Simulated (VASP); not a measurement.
The system is BeTe.

```xyz
4
Lattice="-2.7667 0.0497 -2.7229 -2.7954 -2.8148 0.0784 -5.6884 2.8340 2.8283" Properties=species:S:1:pos:R:3 pbc="T T T"
Be   -6.9533   -1.3712   -1.2704
Be   -7.0694    1.4366    1.4546
Te   -5.5818   -2.6595   -2.6310
Te   -5.6459   -0.0504    0.1240
```

- Program: VASP 6.6.1
- Task: relaxation of cell and atoms
- Functional: PBE
- Potentials or basis: VASP PAW PBE potentials, release 64 (Be, Te)
- Cutoff: 600 eV
- k mesh: 6 × 6 × 6
- Occupations: gaussian, width 0.1 eV
- Spin: no spin polarisation

At the start: pressure 2.5 GPa; volume 22.05 Å³/atom.

**Question.** Where does the relaxation end?

**Answer.** Over 12 steps the energy falls by 42.6 meV/atom and the volume is 22.79 Å³/atom (+3.4 %); space group F-43m (No. 216, to 0.05 Å).

Step by step:
```csv
step,energy change (eV),largest force (eV/Å),pressure (GPa),volume (Å³)
1,0.0000,1.1636,2.50,88.18
2,-0.1417,0.3960,-0.86,92.60
3,-0.1422,0.3675,-1.03,92.89
4,-0.1641,0.1579,-0.19,91.40
5,-0.1663,0.0946,0.19,90.78
6,-0.1680,0.0565,0.01,91.07
7,-0.1680,0.0677,-0.04,91.15
8,-0.1686,0.0508,-0.03,91.14
9,-0.1690,0.0514,-0.02,91.12
10,-0.1695,0.0389,0.02,91.05
11,-0.1701,0.0372,0.13,90.88
12,-0.1705,0.0117,-0.05,91.17
```

Final structure:
```cif
data_structure
_symmetry_space_group_name_H-M 'P 1'
_symmetry_Int_Tables_number 1
_cell_length_a 4.0103
_cell_length_b 4.0113
_cell_length_c 6.9408
_cell_angle_alpha 73.212
_cell_angle_beta 73.224
_cell_angle_gamma 60.006
_cell_volume 91.17
loop_
_atom_site_label
_atom_site_type_symbol
_atom_site_fract_x
_atom_site_fract_y
_atom_site_fract_z
_atom_site_occupancy
Be1 Be 0.87413 0.87592 0.37515 1
Be2 Be 0.37573 0.37401 0.87507 1
Te1 Te 0.00105 0.99901 0.99983 1
Te2 Te 0.49909 0.50106 0.49995 1
```

Run time: the PBE cell relaxation behind this (4 atoms in its input) took 6.7 min on one MPI rank of Intel Xeon 6975P-C (Granite Rapids). The command was `mpirun -np 1 vasp_std > vasp.out`. The host was shared, so the time is rough.
